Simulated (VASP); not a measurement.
# Zr8H3C in VASP: single point with PBE+D3(BJ)

Aim: the single point of Zr8H3C with PBE+D3(BJ).

All numbers are computed with VASP 6.6.1; they aren't measurements. Logs are shortened: lines on timing, memory, paths and dates and some standing lists are left out, and cuts for length are marked.

**1. The cell of the first run**

The cell holds a slab with vacuum, 24 atoms: a = 6.371 Å, b = 6.371 Å, c = 28.138 Å, α = 90.00°, β = 90.00°, γ = 120.00°.

**2. Single point, PBE+D3(BJ)**

The input, INCAR:

```
PREC     = Accurate       # precision mode
ENCUT    = 520            # plane-wave cutoff, eV
EDIFF    = 1E-6           # SCF threshold, eV
ISMEAR   = 0              # smearing method
SIGMA    = 0.1            # smearing width, eV
LREAL    = Auto         
LASPH    = True           # aspherical terms in the spheres
NELM     = 100            # most SCF steps
ALGO     = Fast           # electronic algorithm
ISIF     = 2              # what is computed and relaxed
LWAVE    = False          # write WAVECAR
LCHARG   = False          # write CHGCAR
LDIPOL   = True         
IDIPOL   = 3            
DIPOL    = 0.5 0.5 0.507
GGA      = PE             # functional
IVDW     = 12             # dispersion correction
NBANDS   = 121            # bands
```

The input, KPOINTS:

```
Automatic mesh
0
Gamma
  4 4 1
```

The input, POSCAR:

```
Zr8H3C
1.0
    6.3710095762      0.0000000000      0.0000000000
   -3.1855047881      5.5174561408      0.0000000000
    0.0000000000      0.0000000000     28.1378285392
Zr C H
16 2 6
Direct
    0.3333333333      0.1666666667      0.2843147611
    0.3333333333      0.6666666667      0.2843147611
    0.8333333333      0.1666666667      0.2843147611
    0.8333333333      0.6666666667      0.2843147611
    0.1666666667      0.3333333333      0.3751193107
    0.1666666667      0.8333333333      0.3751193107
    0.6666666667      0.3333333333      0.3751193107
    0.6666666667      0.8333333333      0.3751193107
    0.3291174478      0.1564307347      0.4690389996
    0.3292451076      0.6627835279      0.4693772275
    0.8314599626      0.1612330053      0.4661809934
    0.8355071015      0.6628486207      0.4692973258
    0.1612224440      0.3269154393      0.5543923747
    0.1673604652      0.8339744415      0.5639044055
    0.6668868443      0.3274280141      0.5542832957
    0.6694141777      0.8367028273      0.5543269945
    0.0136545440      0.5528638651      0.6912058349
    0.1520153634      0.7945704477      0.6653883555
   -0.0757594093      0.4028837574      0.6655678216
   -0.1269320270      0.5488647224      0.7144717858
    0.1362335281      0.5185585498      0.7131114111
    0.2972830671      0.7979192388      0.6425820749
    0.2455178290      0.9502002696      0.6894491927
    0.0257325673      0.8303598429      0.6439447958
```

Potentials or basis: VASP PAW PBE potentials, release 64 (Zr_sv, C, H).

Launch:

```sh
$ cat potpaw_PBE.64/Zr_sv/POTCAR potpaw_PBE.64/C/POTCAR potpaw_PBE.64/H/POTCAR > POTCAR
$ mpirun -np 1 vasp_std > vasp.out
```

OUTCAR:

```text
PREC = Accurate
   ENCUT = 520
   EDIFF = 1E-6
   ISMEAR = 0
   LREAL = Auto
   LASPH = True
   NELM = 100
   ISIF = 2
   GGA = PE
   IVDW = 12
 IVDW          = 12

 ion  position               nearest neighbor table
   1  0.333  0.167  0.284-   5 3.15   7 3.15   6 3.15   3 3.19   3 3.19   2 3.19   2 3.19   4 3.19
                             4 3.19
   2  0.333  0.667  0.284-   6 3.15   8 3.15   5 3.15   4 3.19   4 3.19   3 3.19   1 3.19   1 3.19
                             3 3.19
   3  0.833  0.167  0.284-   7 3.15   5 3.15   8 3.15   1 3.19   1 3.19   2 3.19   4 3.19   4 3.19
                             2 3.19
   4  0.833  0.667  0.284-   8 3.15   6 3.15   7 3.15   2 3.19   2 3.19   1 3.19   3 3.19   3 3.19
                             1 3.19
   5  0.167  0.333  0.375-   1 3.15   3 3.15   2 3.15  11 3.16   7 3.19   7 3.19   6 3.19   6 3.19
                             8 3.19   8 3.19  10 3.22   9 3.24
   6  0.167  0.833  0.375-   2 3.15   4 3.15   1 3.15   8 3.19   8 3.19   5 3.19   5 3.19   7 3.19
                             7 3.19   9 3.19  12 3.22  10 3.23
   7  0.667  0.333  0.375-   3 3.15   1 3.15   4 3.15  11 3.17   5 3.19   5 3.19   6 3.19   8 3.19
                             8 3.19   6 3.19  12 3.21   9 3.23
   8  0.667  0.833  0.375-  11 3.14   4 3.15   2 3.15   3 3.15   6 3.19   6 3.19   5 3.19   7 3.19
                             7 3.19   5 3.19  10 3.24  12 3.24
   9  0.329  0.156  0.469-  15 3.04  13 3.04  12 3.14  10 3.15  11 3.19  11 3.19   6 3.19  14 3.21
                            10 3.23  12 3.23   7 3.23   5 3.24
  10  0.329  0.663  0.469-  13 3.03  16 3.04   9 3.15  12 3.15  11 3.18  11 3.19   5 3.22  12 3.23
                             9 3.23   6 3.23  14 3.23   8 3.24
  11  0.831  0.161  0.466-  16 3.06  13 3.08  15 3.08   8 3.14   5 3.16   7 3.17  12 3.18  10 3.18
                             9 3.19   9 3.19  10 3.19  12 3.19
  12  0.836  0.663  0.469-  15 3.02  16 3.04   9 3.14  10 3.15  11 3.18  11 3.19   7 3.21   6 3.22
                            10 3.23   9 3.23  14 3.23   8 3.24
  13  0.161  0.327  0.554-  10 3.03   9 3.04  11 3.08  16 3.13  15 3.15  14 3.17  15 3.22  14 3.22
                            16 3.24
  14  0.167  0.834  0.564-  18 2.86  13 3.17  15 3.17  16 3.19  16 3.20   9 3.21  15 3.22  13 3.22
                            12 3.23  10 3.23
  15  0.667  0.327  0.554-  12 3.02   9 3.04  11 3.08  16 3.13  13 3.15  14 3.17  14 3.22  13 3.22
                            16 3.24
  16  0.669  0.837  0.554-  10 3.04  12 3.04  11 3.06  13 3.13  15 3.13  14 3.19  14 3.20  15 3.24
                            13 3.24
  17  0.014  0.553  0.691-  21 1.10  20 1.10  19 1.10  18 1.52
  18  0.152  0.795  0.665-  23 1.10  24 1.12  22 1.12  17 1.52  14 2.86
  19  0.924  0.403  0.666-  17 1.10
  20  0.873  0.549  0.714-  17 1.10
  21  0.136  0.519  0.713-  17 1.10
  22  0.297  0.798  0.643-  18 1.12
  23  0.246  0.950  0.689-  18 1.10
  24  0.026  0.830  0.644-  18 1.12

  LATTYP: Found a hexagonal cell.
 ALAT       =     6.3710095762
 C/A-ratio  =     4.4165415548

  Lattice vectors:

 A1 = (   6.3710095762,   0.0000000000,   0.0000000000)
[... 180 lines left out ...]
  Fermi-wavevector in a.u.,A,eV,Ry     =   0.970401  1.833792 12.812314  0.941679
  Thomas-Fermi vector in A             =   2.100533
   LORBIT       =      0    0 simple, 1 ext, 2 COOP (PROOUT), +10 PAW based schemes
   GGA     = PE    functional components
   LHFCALC =     F    Hartree Fock is set to
   AEXX    =    0.0000 exact exchange contribution
   IVDW    =    12    specifies the selected vdW correction
   LEPSILON=     F    determine dielectric tensor
   LRPA    =     F    only Hartree local field effects (RPA)
 non-spin polarized calculation
 RMM-DIIS sequential band-by-band and
 Gauss-broadening in eV      SIGMA  =   0.10
  energy-cutoff  :      520.00
  volume of cell :      989.09
 maximum number of plane-waves:     26655
   NGX = 23   NGY = 23   NGZ =105

 dipolmoment           0.000000      0.000000      0.225555 electrons x Angstroem

 number of electron     206.0000000 magnetization

 dipolmoment           0.000000      0.000000     -0.205572 electrons x Angstroem

 Free energy of the ion-electron system (eV)
  ---------------------------------------------------
  ext. energy  EPLUGINS =         0.00000000
  ---------------------------------------------------
  free energy    TOTEN  =      -169.65139080 eV

  energy without entropy =     -169.52023780  energy(sigma->0) =     -169.58581430

 E-fermi :   1.4325     XC(G=0):  -5.3031

 val. band max:        1.4320415509   @ k =  -0.2500   0.2500   0.0000
 cond. band min:       1.4348847331   @ k =   0.0000   0.2500   0.0000
 fundamental gap:      0.0028431823
 Fermi energy:         1.4324501777

 k-point     1 :       0.0000    0.0000    0.0000
  band No.  band energies     occupation
      1     -47.5255      2.00000
      2     -47.4934      2.00000
      3     -47.3922      2.00000
      4     -47.3891      2.00000
      5     -47.3883      2.00000
      6     -47.3719      2.00000
[... 1169 lines left out ...]
    114       2.0444      0.00000
    115       2.1099      0.00000
 [bands above 115 left out]

------------------------ aborting loop because EDIFF is reached ----------------------------------------

 vacuum level on the upper side and lower side of the slab       (xc-potential included)        -0.585         0.417

 Edisp (eV)   -6.96932

 E8    (eV) :    -3.5941

  FORCE on cell =-STRESS in cart. coord.  units (eV):
  Direction    XX          YY          ZZ          XY          YZ          ZX
  --------------------------------------------------------------------------------------
  -------------------------------------------------------------------------------------
  Total      -7.56260    -6.88092    -4.58593     0.05644     0.11212    -0.05204
  in kB     -12.25023   -11.14600    -7.42848     0.09143     0.18162    -0.08430
  external pressure =      -10.27 kB  Pullay stress =        0.00 kB

 VOLUME and BASIS-vectors are now :
 -----------------------------------------------------------------------------
  energy-cutoff  :      520.00
  volume of cell :      989.09
      direct lattice vectors                 reciprocal lattice vectors
     6.371009576  0.000000000  0.000000000     0.156960995  0.090621473  0.000000000
    -3.185504788  5.517456141  0.000000000     0.000000000  0.181242945  0.000000000
     0.000000000  0.000000000 28.137828539     0.000000000  0.000000000  0.035539345

 POSITION                                       TOTAL-FORCE (eV/Angst)
 -----------------------------------------------------------------------------------
      1.59275      0.91958      8.00000         0.002723      0.003494      0.440755
     -0.00000      3.67830      8.00000         0.014399     -0.022773      0.444435
      4.77826      0.91958      8.00000         0.000876     -0.005294      0.382585
      3.18550      3.67830      8.00000        -0.009573     -0.024111      0.444752
      0.00000      1.83915     10.55504         0.037492      0.036883     -0.504864
     -1.59275      4.59788     10.55504         0.000673      0.006601     -0.213577
[... 16 lines left out ...]
     -1.46267      5.24269     19.39960        -0.002992      0.008290      0.003932
     -2.48117      4.58147     18.11921        -0.019365      0.006110     -0.014625
 -----------------------------------------------------------------------------------
    total drift:                               -0.004989     -0.007720     -0.015444

  FREE ENERGIE OF THE ION-ELECTRON SYSTEM (eV)
  ---------------------------------------------------
  free  energy   TOTEN  =      -176.6207083541 eV

  energy  without entropy=     -176.4895553504  energy(sigma->0) =     -176.55513185

 vacuum level on the upper side and lower side of the slab         4.512         5.543
```

OSZICAR:

```text
N       E                     dE             d eps       ncg     rms          rms(c)
DAV:   1     0.222976862152E+04    0.22298E+04   -0.10430E+05  2884   0.151E+03
DAV:   2     0.545266388716E+02   -0.21752E+04   -0.21341E+04  2781   0.456E+02
DAV:   3    -0.150435384738E+03   -0.20496E+03   -0.19985E+03  3735   0.101E+02
[... 29 lines left out ...]
RMM:  33    -0.169651383920E+03   -0.38158E-05   -0.37918E-05  2809   0.626E-03    0.947E-04
RMM:  34    -0.169651386624E+03   -0.27039E-05   -0.25079E-05  2530   0.532E-03    0.163E-03
RMM:  35    -0.169651388672E+03   -0.20474E-05   -0.17833E-05  2505   0.467E-03    0.121E-03
RMM:  36    -0.169651389979E+03   -0.13072E-05   -0.12098E-05  2348   0.402E-03    0.100E-03
RMM:  37    -0.169651390805E+03   -0.82569E-06   -0.84928E-06  2182   0.353E-03
   1 F= -.17662071E+03 E0= -.17655513E+03  d E =-.131153E+00
```

It took 77 min on 1 thread of Oxide Virtual Turin-like, shared host; peak memory 1.4 GiB.

Results:

```
Free energy                : -176.6207 eV
Largest force              : 0.510 eV/Å
Band gap on the k mesh     : zero (bands 103 and 104 overlap by 0.89 eV)
Dispersion energy per atom : -0.290 eV
```

Forces on the atoms (eV/Å):
```
Zr   0.003  0.003  0.441
Zr   0.014 -0.023  0.444
Zr   0.001 -0.005  0.383
Zr  -0.010 -0.024  0.445
Zr   0.037  0.037 -0.505
Zr   0.001  0.007 -0.214
Zr  -0.039  0.037 -0.507
Zr  -0.002 -0.032 -0.498
Zr  -0.004  0.002  0.000
Zr   0.002 -0.001  0.000
Zr   0.002  0.001  0.002
Zr   0.000  0.002 -0.003
Zr   0.002 -0.001  0.001
Zr  -0.001  0.002  0.003
Zr   0.001 -0.001  0.005
Zr   0.000  0.000  0.003
C   -0.013 -0.031  0.010
C    0.011  0.009 -0.001
H    0.002  0.006  0.007
H    0.007 -0.002 -0.002
H   -0.001 -0.002  0.003
H    0.009  0.003 -0.007
H   -0.003  0.008  0.004
H   -0.019  0.006 -0.015
```
